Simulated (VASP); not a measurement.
# Ga5CoF (P4/mmm) in VASP: single point with PBE

Aim: the single point of Ga5CoF with PBE.

All numbers are computed with VASP 6.6.1; they aren't measurements. Logs are shortened: lines on timing, memory, paths and dates and some standing lists are left out, and cuts for length are marked.

**1. The cell of the first run**

It takes space group P4/mmm (No. 123, tetragonal). Conventional cell: a = 4.047 Å, b = 4.047 Å, c = 6.427 Å, α = 90.00°, β = 90.00°, γ = 90.00°. Ga (site symmetry 2mm) has 2 Co at 2.38 Å and 7 Ga at 2.51 to 2.86 Å and 2 F at 2.82 Å within 3.1 Å. Ga (site symmetry 4/mmm) has 8 Ga at 2.82 Å and 4 F at 2.86 Å within 3.7 Å. F (site symmetry 4/mmm) has 12 Ga at 2.82 to 2.86 Å and 2 Co at 3.21 Å within 3.7 Å. Co (site symmetry 4/mmm) has 8 Ga at 2.38 Å and 2 F at 3.21 Å within 3.3 Å.

**2. Single point, PBE**

INCAR reads:

```
SYSTEM = Ga5CoF
ALGO     = Normal         ! electronic algorithm
EDIFF    = 1E-6           ! SCF threshold, eV
ENCUT    = 520            ! plane-wave cutoff, eV
GGA      = PE             ! functional
ISIF     = 2              ! what is computed and relaxed
ISMEAR   = 1              ! smearing method
LASPH    = .True.         ! aspherical terms in the spheres
LCHARG   = .False.        ! write CHGCAR
LREAL    = .False.        ! projectors in reciprocal space
LWAVE    = .False.        ! write WAVECAR
NBANDS   = 50             ! bands
NELM     = 60             ! most SCF steps
PREC     = Accurate       ! precision mode
SIGMA    = 0.011          ! smearing width, eV
```

KPOINTS reads:

```
k-points
0
Gamma
  6 6 4
  0 0 0
```

POSCAR reads:

```
Ga5CoF
1.0
    4.0469260000      0.0000000000      0.0000000000
    0.0000000000      4.0469260000      0.0000000000
    0.0000000000      0.0000000000      6.4274710000
Ga F Co
5 1 1
Direct
    0.0000000000      0.5000000000      0.3048000000
    0.5000000000      0.0000000000      0.3048000000
    0.0000000000      0.5000000000      0.6952000000
    0.5000000000      0.0000000000      0.6952000000
    0.5000000000      0.5000000000      0.0000000000
    0.0000000000      0.0000000000      0.0000000000
    0.0000000000      0.0000000000      0.5000000000
```

Potentials or basis: VASP PAW PBE potentials, release 64 (Ga_d, F, Co).

Run with:

```console
$ cat potpaw_PBE.64/Ga_d/POTCAR potpaw_PBE.64/F/POTCAR potpaw_PBE.64/Co/POTCAR > POTCAR
$ mpirun -np 1 vasp_std > vasp.out
```

OUTCAR:

```text
SYSTEM = Ga5CoF
   EDIFF = 1E-6
   ENCUT = 520
   GGA = PE
   ISIF = 2
   ISMEAR = 1
   LASPH = .True.
   LREAL = .False.
   NELM = 60
   PREC = Accurate

 ion  position               nearest neighbor table
   1  0.000  0.500  0.305-   7 2.38   7 2.38   3 2.51   5 2.82   5 2.82   2 2.86   2 2.86   2 2.86
                             2 2.86
   2  0.500  0.000  0.305-   7 2.38   7 2.38   4 2.51   5 2.82   5 2.82   1 2.86   1 2.86   1 2.86
                             1 2.86
   3  0.000  0.500  0.695-   7 2.38   7 2.38   1 2.51   5 2.82   5 2.82   4 2.86   4 2.86   4 2.86
                             4 2.86
   4  0.500  0.000  0.695-   7 2.38   7 2.38   2 2.51   5 2.82   5 2.82   3 2.86   3 2.86   3 2.86
                             3 2.86
   5  0.500  0.500  0.000-   1 2.82   2 2.82   3 2.82   4 2.82   2 2.82   4 2.82   1 2.82   3 2.82

   6  0.000  0.000  0.000-
   7  0.000  0.000  0.500-   1 2.38   2 2.38   3 2.38   4 2.38   1 2.38   3 2.38   2 2.38   4 2.38

  LATTYP: Found a simple tetragonal cell.
 ALAT       =     4.0469260000
 C/A-ratio  =     1.5882353668

  Lattice vectors:

 A1 = (   4.0469260000,   0.0000000000,   0.0000000000)
 A2 = (   0.0000000000,   4.0469260000,   0.0000000000)
 A3 = (   0.0000000000,   0.0000000000,   6.4274710000)

Analysis of symmetry for initial positions (statically):
=====================================================================
 Subroutine PRICEL returns:
 Original cell was already a primitive cell.

 Routine SETGRP: Setting up the symmetry group for a
 simple tetragonal supercell.

 Subroutine GETGRP returns: Found 16 space group operations
 (whereof 16 operations were pure point group operations)
 out of a pool of 16 trial point group operations.

The static configuration has the point symmetry D_4h.

Analysis of symmetry for dynamics (positions and initial velocities):
=====================================================================
 Subroutine PRICEL returns:
 Original cell was already a primitive cell.

 Routine SETGRP: Setting up the symmetry group for a
 simple tetragonal supercell.

 Subroutine GETGRP returns: Found 16 space group operations
 (whereof 16 operations were pure point group operations)
 out of a pool of 16 trial point group operations.

The dynamic configuration has the point symmetry D_4h.

 Subroutine INISYM returns: Found 16 space group operations
 (whereof 16 operations are pure point group operations),
 and found     1 'primitive' translations

[... 110 lines left out ...]
   ISIF   =      2    stress and relaxation
   ISYM   =      2    0-nonsym 1-usesym 2-fastsym
   POTIM  = 0.5000    time-step for ionic-motion
   TEBEG  =    0.0;   TEEND  =   0.0 temperature during run
   PSTRESS=    0.0 pullay stress
   NELECT =      81.0000    total number of electrons
   NUPDOWN=      -1.0000    fix difference up-down
   EMIN   =  10.00;   EMAX   =-10.00  energy-range for DOS
   EFERMI =   0.00;   METHOD = LEGACY
   ISMEAR =     1;   SIGMA  =   0.01  broadening in eV -4-tet -1-fermi 0-gaus
   EFERMI_NEDOS =   21; number of points for ismear=-14 and -15
   IALGO  =     38    algorithm
   IMIX   =      4    mixing-type and parameters
     AMIX     =   0.40;   BMIX     =  1.00
     AMIX_MAG =   1.60;   BMIX_MAG =  1.00
  volume/ion in A,a.u.               =      15.04       101.48
  Fermi-wavevector in a.u.,A,eV,Ry     =   1.500167  2.834905 30.619927  2.250501
  Thomas-Fermi vector in A             =   2.611703
   LORBIT       =      0    0 simple, 1 ext, 2 COOP (PROOUT), +10 PAW based schemes
   GGA     = PE    functional components
   LHFCALC =     F    Hartree Fock is set to
   AEXX    =    0.0000 exact exchange contribution
   IVDW    =     0    specifies the selected vdW correction
   LEPSILON=     F    determine dielectric tensor
   LRPA    =     F    only Hartree local field effects (RPA)
 non-spin polarized calculation
 Methfessel and Paxton  Order N= 1 SIGMA  =   0.01
  energy-cutoff  :      520.00
  volume of cell :      105.27
 maximum number of plane-waves:      2870
   NGX = 15   NGY = 15   NGZ = 23

 number of electron      81.0000052 magnetization

 Free energy of the ion-electron system (eV)
  ---------------------------------------------------
  ext. energy  EPLUGINS =         0.00000000
  ---------------------------------------------------
  free energy    TOTEN  =       -25.20455491 eV

  energy without entropy =      -25.20465292  energy(sigma->0) =      -25.20458758

 E-fermi :   6.1996     XC(G=0): -11.5242

 val. band max:        6.1892356477   @ k =   0.3333   0.3333   0.2500
 cond. band min:       6.2184181155   @ k =   0.1667   0.1667   0.5000
 fundamental gap:      0.0291824678
 Fermi energy:         6.1995557242

 k-point     1 :       0.0000    0.0000    0.0000
  band No.  band energies     occupation
      1     -16.0296      2.00000
      2      -9.0196      2.00000
      3      -8.9484      2.00000
      4      -8.9193      2.00000
      5      -8.9050      2.00000
      6      -8.9050      2.00000
[... 1261 lines left out ...]
     49      11.9115      0.00000
     50      12.1114      0.00000

 [... further k-points ...]

------------------------ aborting loop because EDIFF is reached ----------------------------------------

  FORCE on cell =-STRESS in cart. coord.  units (eV):
  Direction    XX          YY          ZZ          XY          YZ          ZX
  --------------------------------------------------------------------------------------
  -------------------------------------------------------------------------------------
  Total        3.4877303      3.4877303      9.1550004      0.0000000      0.0000000     -0.0000000
  in kB       53.0839008     53.0839008    139.3407990      0.0000000      0.0000000     -0.0000000
  external PRESSURE =      81.8362002 kB  Pullay stress =       0.0000000 kB

 VOLUME and BASIS-vectors are now :
 -----------------------------------------------------------------------------
  energy-cutoff  :      520.00
  volume of cell :      105.27
      direct lattice vectors                 reciprocal lattice vectors
     4.046926000  0.000000000  0.000000000     0.247101133  0.000000000  0.000000000
     0.000000000  4.046926000  0.000000000     0.000000000  0.247101133  0.000000000
     0.000000000  0.000000000  6.427471000     0.000000000  0.000000000  0.155582188

 POSITION                                       TOTAL-FORCE (eV/Angst)
 -----------------------------------------------------------------------------------
      0.00000      2.02346      1.95909         0.000000     -0.000000     -0.952351
      2.02346      0.00000      1.95909        -0.000000      0.000000     -0.952351
      0.00000      2.02346      4.46838         0.000000     -0.000000      0.952351
      2.02346      0.00000      4.46838         0.000000      0.000000      0.952351
      2.02346      2.02346      0.00000         0.000000      0.000000      0.000000
      0.00000      0.00000      0.00000         0.000000      0.000000      0.000000
      0.00000      0.00000      3.21374         0.000000      0.000000      0.000000
 -----------------------------------------------------------------------------------
    total drift:                                0.000000      0.000000     -0.000000

  FREE ENERGIE OF THE ION-ELECTRON SYSTEM (eV)
  ---------------------------------------------------
  free  energy   TOTEN  =       -25.2045549062 eV

  energy  without entropy=      -25.2046529187  energy(sigma->0) =      -25.20458758
```

It took 4.7 min on 1 thread of Intel Xeon Platinum 8375C at 2.90GHz (Ice Lake), shared host; peak memory 0.28 GiB.

Results:

| Quantity | Value |
| --- | --- |
| Free energy | -25.2046 eV |
| Pressure | 8.2 GPa |
| Largest force | 0.952 eV/Å |
| Band gap on the k mesh | zero (an odd number of electrons rules out a gap without spin polarisation) |

Forces on the atoms (eV/Å):
```
Ga   0.000  0.000 -0.952
Ga   0.000  0.000 -0.952
Ga   0.000  0.000  0.952
Ga   0.000  0.000  0.952
Ga   0.000  0.000  0.000
F    0.000  0.000  0.000
Co   0.000  0.000  0.000
```

Levels at points of the mesh, in eV from the Fermi level:
```csv
k point,band 38,band 39,band 40,band 41,band 42,band 43
"(0.00, 0.00, 0.00)",-1.28,-1.28,0.29,0.69,2.45,2.60
"(0.50, 0.00, 0.00)",-1.72,-0.99,-0.87,1.04,1.05,2.33
"(0.50, 0.50, 0.00)",-1.64,-1.09,-0.22,-0.10,-0.10,-0.09
"(0.00, 0.00, 0.50)",-1.43,-1.36,-0.56,-0.47,1.03,1.47
"(0.50, 0.00, 0.50)",-1.15,-1.12,0.81,1.00,1.09,1.12
"(0.50, 0.50, 0.50)",-1.64,-1.00,-0.83,-0.43,-0.43,1.15
```

Caveat: the cell stands under pressure; an odd number of electrons without spin polarisation forces a metal; a magnetic or distorted state may lie lower; the run has no spin polarisation. With open d or f shells a metallic result of PBE can be an artefact of self-interaction; +U or a hybrid may open a gap.
